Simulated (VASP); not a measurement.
# BeSe3 (Fm-3m) in VASP: relaxation of cell and atoms with PBE

Aim: the relaxation of cell and atoms of BeSe3 with PBE.

All numbers are computed with VASP 6.6.1; they aren't measurements. Logs are shortened: lines on timing, memory, paths and dates and some standing lists are left out, and cuts for length are marked.

## Step 1: The cell of the first run

The structure is cubic, space group Fm-3m (No. 225). The conventional cell has a = 7.584 Å, b = 7.584 Å, c = 7.584 Å, α = 90.00°, β = 90.00°, γ = 90.00°. Be (site symmetry m-3m) has 14 Se at 3.28 to 3.79 Å within 4.3 Å. Se (site symmetry m-3m) has 8 Se at 3.28 Å and 6 Be at 3.79 Å within 4.3 Å. Within 4.3 Å of Se (site symmetry -43m) lie 4 Be at 3.28 Å and 10 Se at 3.28 to 3.79 Å.

The cell was generated, and may not be a known phase.

## Step 2: Relaxation of cell and atoms, PBE

INCAR reads:

```
SYSTEM = BeSe3
  ALGO = Normal
  EDIFF = 1E-7
  EDIFFG = -0.08
  ENCUT = 600
  GGA = PE
  GGA_COMPAT = .False.
  IBRION = 2
  ISIF = 3
  ISMEAR = 0
  LASPH = .True.
  LCHARG = .False.
  LREAL = .False.
  LWAVE = .False.
  NELM = 120
  NELMIN = 4
  NSW = 36
  PREC = Accurate
  SIGMA = 0.2
```

KPOINTS reads:

```
k-points
0
Gamma
  5 5 5
  0 0 0
```

POSCAR reads:

```
BeSe3
1.0
    0.0000000000      3.7922082200      3.7922082200
    3.7922082200      0.0000000000      3.7922082200
    3.7922082200      3.7922082200      0.0000000000
Be Se
1 3
Direct
    0.0000000000      0.0000000000      0.0000000000
    0.5000000000      0.5000000000      0.5000000000
    0.2500000000      0.2500000000      0.2500000000
    0.7500000000      0.7500000000      0.7500000000
```

Potentials or basis: VASP PAW PBE potentials, release 64 (Be, Se).

Launch:

```console
> cat potpaw_PBE.64/Be/POTCAR potpaw_PBE.64/Se/POTCAR > POTCAR
> mpirun -np 1 vasp_std > vasp.out
```

OUTCAR:

```text
SYSTEM = BeSe3
   EDIFF = 1E-7
   EDIFFG = -0.08
   ENCUT = 600
   GGA = PE
   IBRION = 2
   ISIF = 3
   ISMEAR = 0
   LASPH = .True.
   LREAL = .False.
   NELM = 120
   NELMIN = 4
   NSW = 36
   PREC = Accurate

 ion  position               nearest neighbor table
   1  0.000  0.000  0.000-
   2  0.500  0.500  0.500-
   3  0.250  0.250  0.250-
   4  0.750  0.750  0.750-

  LATTYP: Found a face centered cubic cell.
 ALAT       =     7.5844164400

  Lattice vectors:

 A1 = (   0.0000000000,   3.7922082200,   3.7922082200)
 A2 = (   3.7922082200,   0.0000000000,   3.7922082200)
 A3 = (   3.7922082200,   3.7922082200,   0.0000000000)

Analysis of symmetry for initial positions (statically):
=====================================================================
 Subroutine PRICEL returns:
 Original cell was already a primitive cell.

 Routine SETGRP: Setting up the symmetry group for a
 face centered cubic supercell.

 Subroutine GETGRP returns: Found 48 space group operations
 (whereof 48 operations were pure point group operations)
 out of a pool of 48 trial point group operations.

The static configuration has the point symmetry O_h .

Analysis of symmetry for dynamics (positions and initial velocities):
=====================================================================
 Subroutine PRICEL returns:
 Original cell was already a primitive cell.

 Routine SETGRP: Setting up the symmetry group for a
 face centered cubic supercell.

 Subroutine GETGRP returns: Found 48 space group operations
 (whereof 48 operations were pure point group operations)
 out of a pool of 48 trial point group operations.

The dynamic configuration has the point symmetry O_h .

 Subroutine INISYM returns: Found 48 space group operations
 (whereof 48 operations are pure point group operations),
 and found     1 'primitive' translations

----------------------------------------------------------------------------------------

                                     Primitive cell

  volume of cell :     109.0703

  direct lattice vectors                    reciprocal lattice vectors
     0.000000000  3.792208220  3.792208220    -0.131849300  0.131849300  0.131849300
     3.792208220  0.000000000  3.792208220     0.131849300 -0.131849300  0.131849300
     3.792208220  3.792208220  0.000000000     0.131849300  0.131849300 -0.131849300

  length of vectors
     5.362992296  5.362992296  5.362992296     0.228369687  0.228369687  0.228369687

  position of ions in fractional coordinates (direct lattice)
     0.000000000  0.000000000  0.000000000
     0.500000000  0.500000000  0.500000000
     0.250000000  0.250000000  0.250000000
     0.750000000  0.750000000  0.750000000

  ion indices of the primitive-cell ions
   primitive index   ion index
                 1           1
                 2           2
                 3           3
                 4           4

----------------------------------------------------------------------------------------

 KPOINTS: k-points

Automatic generation of k-mesh.
 Grid dimensions read from file:
 generate k-points for:    5    5    5

 Generating k-lattice:

  Cartesian coordinates                     Fractional coordinates (reciprocal lattice)
    -0.026369860  0.026369860  0.026369860     0.200000000  0.000000000  0.000000000
     0.026369860 -0.026369860  0.026369860     0.000000000  0.200000000  0.000000000
     0.026369860  0.026369860 -0.026369860     0.000000000  0.000000000  0.200000000

  Length of vectors
     0.045673937  0.045673937  0.045673937

  Shift w.r.t. Gamma in fractional coordinates (k-lattice)
     0.000000000  0.000000000  0.000000000

 Subroutine IBZKPT returns following result:
 ===========================================

 Found     10 irreducible k-points:

 Following reciprocal coordinates:
            Coordinates               Weight
  0.000000  0.000000  0.000000      1.000000
  0.200000  0.000000  0.000000      8.000000
  0.400000  0.000000  0.000000      8.000000
  0.200000  0.200000  0.000000      6.000000
  0.400000  0.200000  0.000000     24.000000
 -0.400000  0.200000  0.000000     24.000000
 -0.200000  0.200000  0.000000     12.000000
  0.400000  0.400000  0.000000      6.000000
 -0.400000  0.400000  0.000000     12.000000
 -0.400000  0.400000  0.200000     24.000000
   k-points           NKPTS =     10   k-points in BZ     NKDIM =     10   number of bands    NBANDS=     14
   number of dos      NEDOS =    301   number of ions     NIONS =      4
   total plane-waves  NPLWV = 110592
   dimension x,y,z NGX =    48 NGY =   48 NGZ =   48
   dimension x,y,z NGXF=    96 NGYF=   96 NGZF=   96
   ions per type =               1   3
   NGX,Y,Z   is equivalent  to a cutoff of  14.88, 14.88, 14.88 a.u.
   NGXF,Y,Z  is equivalent  to a cutoff of  29.76, 29.76, 29.76 a.u.
 SYSTEM =  BeSe3
   PREC   = accura    normal or accurate (medium, high low for compatibility)
   ISTART =      0    job   : 0-new  1-cont  2-samecut
   ICHARG =      2    charge: 1-file 2-atom 10-const
   ISPIN  =      1    spin polarized calculation?
   LNONCOLLINEAR =      F non collinear calculations
   LSORBIT =      F    spin-orbit coupling
   LASPH  =      T    aspherical Exc in radial PAW
   ENCUT  =  600.0 eV  44.10 Ry    6.64 a.u.  10.71 10.71 10.71*2*pi/ulx,y,z
   NELM   =    120;   NELMIN=  4; NELMDL= -5     # of ELM steps
   EDIFF  = 0.1E-06   stopping-criterion for ELM
   LREAL  =      F    real-space projection
   EDIFFG = -.8E-01   stopping-criterion for IOM
   NSW    =     36    number of steps for IOM
   IBRION =      2    ionic relax: 0-MD 1-quasi-New 2-CG
   NFREE  =      1    steps in history (QN), initial steepest desc. (CG)
   ISIF   =      3    stress and relaxation
   ISYM   =      2    0-nonsym 1-usesym 2-fastsym
   POTIM  = 0.5000    time-step for ionic-motion
   TEBEG  =    0.0;   TEEND  =   0.0 temperature during run
   PSTRESS=    0.0 pullay stress
   NELECT =      20.0000    total number of electrons
   NUPDOWN=      -1.0000    fix difference up-down
   EMIN   =  10.00;   EMAX   =-10.00  energy-range for DOS
   EFERMI =   0.00;   METHOD = LEGACY
   ISMEAR =     0;   SIGMA  =   0.20  broadening in eV -4-tet -1-fermi 0-gaus
   EFERMI_NEDOS =   21; number of points for ismear=-14 and -15
   IALGO  =     38    algorithm
   IMIX   =      4    mixing-type and parameters
     AMIX     =   0.40;   BMIX     =  1.00
     AMIX_MAG =   1.60;   BMIX_MAG =  1.00
  volume/ion in A,a.u.               =      27.27       184.01
  Fermi-wavevector in a.u.,A,eV,Ry     =   0.930071  1.757579 11.769470  0.865032
  Thomas-Fermi vector in A             =   2.056420
   LORBIT       =      0    0 simple, 1 ext, 2 COOP (PROOUT), +10 PAW based schemes
   GGA     = PE    functional components
   LHFCALC =     F    Hartree Fock is set to
   AEXX    =    0.0000 exact exchange contribution
   IVDW    =     0    specifies the selected vdW correction
   LEPSILON=     F    determine dielectric tensor
   LRPA    =     F    only Hartree local field effects (RPA)
 conjugate gradient relaxation of ions
 non-spin polarized calculation
 Gauss-broadening in eV      SIGMA  =   0.20
  energy-cutoff  :      600.00
  volume of cell :      109.07
 maximum number of plane-waves:      3695
 NGX is ok and might be reduce to    48
   NGX = 21   NGY = 21   NGZ = 21

--------------------------------------- Ionic step        1  -------------------------------------------

 number of electron      20.0000001 magnetization

 Free energy of the ion-electron system (eV)
  ---------------------------------------------------
  ext. energy  EPLUGINS =         0.00000000
  ---------------------------------------------------
  free energy    TOTEN  =        -9.60120303 eV

  energy without entropy =       -9.52142901  energy(sigma->0) =       -9.56131602

------------------------ aborting loop because EDIFF is reached ----------------------------------------

  FORCE on cell =-STRESS in cart. coord.  units (eV):
  Direction    XX          YY          ZZ          XY          YZ          ZX
  --------------------------------------------------------------------------------------
  -------------------------------------------------------------------------------------
  Total       -7.6591547     -7.6591547     -7.6591547      0.0000000     -0.0000000      0.0000000
  in kB     -112.5083880   -112.5083880   -112.5083880      0.0000000     -0.0000000      0.0000000
  external PRESSURE =    -112.5083880 kB  Pullay stress =       0.0000000 kB
[... 23 lines left out ...]
  energy  without entropy=       -9.5214290086  energy(sigma->0) =       -9.56131602

--------------------------------------- Ionic step        2  -------------------------------------------

 number of electron      19.9999999 magnetization

 E-fermi :   4.2478     XC(G=0):  -9.8963

 val. band max:        4.1657124876   @ k =   0.4000   0.4000   0.0000
 cond. band min:       4.3809890111   @ k =   0.0000   0.0000   0.0000
 fundamental gap:      0.2152765235
 Fermi energy:         4.2478269715

 k-point     1 :       0.0000    0.0000    0.0000
  band No.  band energies     occupation
      1     -10.8992      2.00000
      2      -7.3905      2.00000
      3      -6.5903      2.00000
      4       0.9829      2.00000
      5       0.9829      2.00000
      6       0.9829      2.00000
      7       1.0207      2.00000
      8       1.0207      2.00000
      9       1.0207      2.00000
     10       3.5467      2.00000
     11       3.5467      2.00000
     12       3.5467      2.00000
     13       4.3810      0.34640
     14       9.5911      0.00000
[... 224 lines left out ...]
  energy  without entropy=      -11.4103408032  energy(sigma->0) =      -11.43429418

--------------------------------------- Ionic step        4  -------------------------------------------

 number of electron      19.9999999 magnetization

 Free energy of the ion-electron system (eV)
  ---------------------------------------------------
  ext. energy  EPLUGINS =         0.00000000
  ---------------------------------------------------
  free energy    TOTEN  =       -11.46061128 eV

  energy without entropy =      -11.41189916  energy(sigma->0) =      -11.43625522

 E-fermi :   5.4650     XC(G=0): -10.3734

 val. band max:        5.4169190668   @ k =   0.4000   0.4000   0.0000
 cond. band min:       5.7091989736   @ k =  -0.4000   0.2000   0.0000
 fundamental gap:      0.2922799068
 Fermi energy:         5.4649512105

 k-point     1 :       0.0000    0.0000    0.0000
  band No.  band energies     occupation
      1     -10.5821      2.00000
      2      -6.2374      2.00000
      3      -5.2265      2.00000
      4       1.7010      2.00000
      5       1.7010      2.00000
      6       1.7010      2.00000
      7       1.7013      2.00000
      8       1.7013      2.00000
      9       1.7013      2.00000
     10       4.5206      2.00000
     11       4.5206      2.00000
     12       4.5206      2.00000
     13       5.9482      0.00063
     14      10.0165      0.00000
[... 182 lines left out ...]
  FREE ENERGIE OF THE ION-ELECTRON SYSTEM (eV)
  ---------------------------------------------------
  free  energy   TOTEN  =       -11.4606112809 eV

  energy  without entropy=      -11.4118991625  energy(sigma->0) =      -11.43625522

 reached required accuracy - stopping structural energy minimisation
```

Wall time 2.1 min (1 thread of Intel Xeon 8481C, shared host); peak memory 0.34 GiB.

Results:

```yaml
Free_energy: -11.4606 eV
Relaxed_volume: 18.23 Å³/atom
Relaxed_cell: a = 4.689 Å, b = 4.689 Å, c = 4.689 Å, α = 60.00°, β = 60.00°, γ = 60.00°
Space_group_after_relaxing_to_0.1_Å: Fm-3m (No. 225)
Energy_gained_by_relaxing: 464.9 meV/atom
Ionic_steps: 4
Pressure_after_relaxing: 0.2 GPa
Band_gap_on_the_k_mesh: zero (bands 10 and 11 overlap by 1.50 eV)
```

The path:
```tsv
step	energy change (eV)	largest force (eV/Å)	pressure (GPa)	volume (Å³)
1	0.0000	0.0000	-11.25	109.07
2	-1.6803	0.0000	-6.11	81.55
3	-1.8570	0.0000	-0.85	73.97
4	-1.8594	0.0000	0.15	72.91
```

Final structure:
```
Be Se
1.0
     0.00000    3.31584    3.31584
     3.31584    0.00000    3.31584
     3.31584    3.31584    0.00000
Be Se
1 3
Direct
  0.00000 0.00000 0.00000
  0.50000 0.50000 0.50000
  0.25000 0.25000 0.25000
  0.75000 0.75000 0.75000
```

Levels at points of the mesh, in eV from the Fermi level:
```csv
k point,band 7,band 8,band 9,band 10,band 11,band 12,band 13,band 14
"(0.00, 0.00, 0.00)",-3.76,-3.76,-3.76,-0.94,-0.94,-0.94,0.48,4.55
```

Caveat: the volume moved by over 15 % at a fixed basis, so the end points are rough.

The gap in the log of VASP goes by the Fermi energy; the results here count the filled bands.